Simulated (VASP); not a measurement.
## SnTe2: single point with PBE

The system is SnTe2.

```
CELL_PARAMETERS angstrom
2.07756 1.19948 6.19924
-2.07756 1.19948 6.19924
0.00000 -2.39896 6.19924
ATOMIC_POSITIONS crystal
Sn 0.99893 0.99893 0.99893
Te 0.43602 0.43602 0.43602
Te 0.23172 0.23172 0.23172
```

```yaml
Program: VASP 6.6.1
Task: single point
Functional: PBE
Potentials_or_basis: VASP PAW PBE potentials, release 64 (Sn_d, Te)
Cutoff: 500 eV
k_mesh: 6 × 6 × 6
Occupations: fermi-dirac, width 0.02 eV
Spin: no spin polarisation
Dipole_correction: no
Further_INCAR_settings: ALGO = Normal; EDIFF = 1e-06; NBANDS = 20
```

The pressure is 1.7 GPa, the largest force is 0.251 eV/Å and the band gap on the k mesh is zero (bands 13 and 14 overlap by 1.49 eV).

Forces in eV/Å, atoms in the order of the input:
```
Sn   0.000  0.000  0.029
Te   0.000  0.000  0.221
Te   0.000  0.000 -0.251
```

Stress tensor (GPa, compression positive):
```
1.69 0.00 0.00
0.00 1.69 0.00
0.00 0.00 1.85
```

Levels at points of the mesh, in eV from the Fermi level:
```tsv
k point	band 10	band 11	band 12	band 13	band 14	band 15	band 16	band 17
(0.00, 0.00, 0.00)	-0.88	-0.81	-0.81	-0.81	-0.45	2.77	2.77	4.12
(0.50, 0.00, 0.00)	-3.09	-2.36	-2.03	-1.91	0.35	1.37	3.66	4.42
(0.50, 0.50, 0.00)	-2.98	-2.93	-2.11	-0.16	0.55	2.29	2.53	3.13
(0.50, 0.50, 0.50)	-1.51	-1.51	0.16	0.16	1.37	2.43	2.43	2.83
```

Wall time 80 s on 1 thread of Intel(R) Xeon(R) Processor (Emerald Rapids), with other jobs on the host, peak memory 0.34 GiB.

Caveat: spin-orbit coupling is left out, which moves the levels of the heavy elements.
